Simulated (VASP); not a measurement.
**TaBi2O2: single point with PBE**

TaBi2O2:

```
CELL_PARAMETERS angstrom
3.75105 0.00000 0.00000
-1.87552 3.24850 0.00000
0.00000 0.00000 7.60481
ATOMIC_POSITIONS crystal
Ta 0.00000 0.00000 0.00000
Bi 0.33333 0.66667 0.28370
Bi 0.66667 0.33333 0.71630
O 0.33333 0.66667 0.58947
O 0.66667 0.33333 0.41053
```

| Property | Result |
| --- | --- |
| Program | VASP 6.6.1 |
| Task | single point |
| Functional | PBE |
| Potentials or basis | VASP PAW PBE potentials, release 64 (Ta_pv, Bi_d, O) |
| Cutoff | 600 eV |
| k mesh | 5 × 5 × 3 |
| Occupations | gaussian, width 0.2 eV |
| Spin | no spin polarisation |

The pressure is 0.0 GPa, the largest force is 0.044 eV/Å and the band gap on the k mesh is zero (an odd number of electrons rules out a gap without spin polarisation).

Forces in eV/Å, atoms in the order of the input:
```
Ta   0.000  0.000  0.000
Bi   0.000  0.000 -0.011
Bi   0.000  0.000  0.011
O    0.000  0.000  0.044
O    0.000  0.000 -0.044
```

Stress tensor (GPa, compression positive):
```
-0.11  0.00  0.00
 0.00 -0.11  0.00
 0.00  0.00  0.27
```

Levels at points of the mesh, in eV from the Fermi level:
```tsv
k point	band 25	band 26	band 27	band 28	band 29	band 30
(0.00, 0.00, 0.00)	-0.36	-0.36	0.74	0.76	0.76	1.74
```

Wall time 64 s on 1 thread of Intel Xeon 8481C, with other jobs on the host, peak memory 0.25 GiB.

Caveat: the k points lie up to 0.39 Å⁻¹ apart, too coarse for converged energies and pressures of a metal; spin-orbit coupling is left out, which moves the levels of the heavy elements.
